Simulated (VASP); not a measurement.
Set up this calculation in VASP 6.6.1, as the native input.

```yaml
Task: single point
Functional: HSE06
Potentials_or_basis: VASP PAW PBE potentials, release 64 (Si)
Cutoff: 520 eV
k_mesh: 6 × 6 × 6
Occupations: fermi-dirac, width 0.05 eV
Spin: no spin polarisation
Dipole_correction: no
Grid_for_exact_exchange_PRECFOCK: Normal
Further_INCAR_settings: ALGO = Normal; EDIFF = 1e-07; NBANDS = 8
Share_of_exact_exchange: 0.25
Screening_parameter: 0.2079 1/Å
```

Si:

```
CELL_PARAMETERS angstrom
2.85812 0.00324 -0.00338
-1.43087 2.14660 0.00262
-0.00373 -0.00104 2.45193
ATOMIC_POSITIONS crystal
Si 0.00000 0.00000 0.00000
```

One way to write it, as run:

POSCAR

```
Si
1.0
    2.8581243849      0.0032354707     -0.0033796531
   -1.4308698596      2.1465990718      0.0026213273
   -0.0037322264     -0.0010405358      2.4519313108
Si
1
Direct
    0.0000000000      0.0000000000      0.0000000000
```

INCAR.step1

```
SYSTEM = Si
PREC     = Accurate       ! precision mode
ENCUT    = 520            ! plane-wave cutoff, eV
EDIFF    = 1E-5           ! SCF threshold, eV
ISMEAR   = -1             ! smearing method
SIGMA    = 0.05           ! smearing width, eV
LREAL    = .False.        ! projectors in reciprocal space
LASPH    = .True.         ! aspherical terms in the spheres
NELM     = 100            ! most SCF steps
ALGO     = Normal         ! electronic algorithm
ISIF     = 2              ! what is computed and relaxed
LWAVE    = .True.         ! write WAVECAR
LCHARG   = .False.        ! write CHGCAR
NBANDS   = 8              ! bands
GGA      = PE             ! functional
```

INCAR.step2

```
SYSTEM = Si
PREC     = Accurate       ! precision mode
ENCUT    = 520            ! plane-wave cutoff, eV
EDIFF    = 1E-7           ! SCF threshold, eV
ISMEAR   = -1             ! smearing method
SIGMA    = 0.05           ! smearing width, eV
LREAL    = .False.        ! projectors in reciprocal space
LASPH    = .True.         ! aspherical terms in the spheres
NELM     = 100            ! most SCF steps
ALGO     = Normal         ! electronic algorithm
ISIF     = 2              ! what is computed and relaxed
LWAVE    = .False.        ! write WAVECAR
LCHARG   = .False.        ! write CHGCAR
GGA      = PE             ! functional
LHFCALC  = .True.         ! exact exchange
HFSCREEN = 0.2079         ! screening, 1/A
PRECFOCK = Normal       
NBANDS   = 8              ! bands
ISTART   = 1
```

KPOINTS

```
Automatic mesh
0
Gamma
  6 6 6
  0 0 0
```

Potentials or basis: VASP PAW PBE potentials, release 64 (Si).

Run with:

```sh
$ cat potpaw_PBE.64/Si/POTCAR > POTCAR
$ cp INCAR.step1 INCAR
$ mpirun -np 1 vasp_std > vasp.out
$ cp INCAR.step2 INCAR
$ mpirun -np 1 vasp_std > vasp.out
```

Results of the run:

```json
{
 "Pressure": "-0.3 GPa",
 "Band gap on the k mesh": "zero (bands 2 and 3 overlap by 12.80 eV)"
}
```

Caveat: the k points lie up to 0.44 Å⁻¹ apart, too coarse for converged energies and pressures of a metal; the PAW data sets were made with another functional, which shifts forces and pressure a little.

It took 6.4 min on 1 thread of AMD EPYC 9R45 96-Core Processor (Zen 5), on a shared host, peak memory 0.2 GiB.
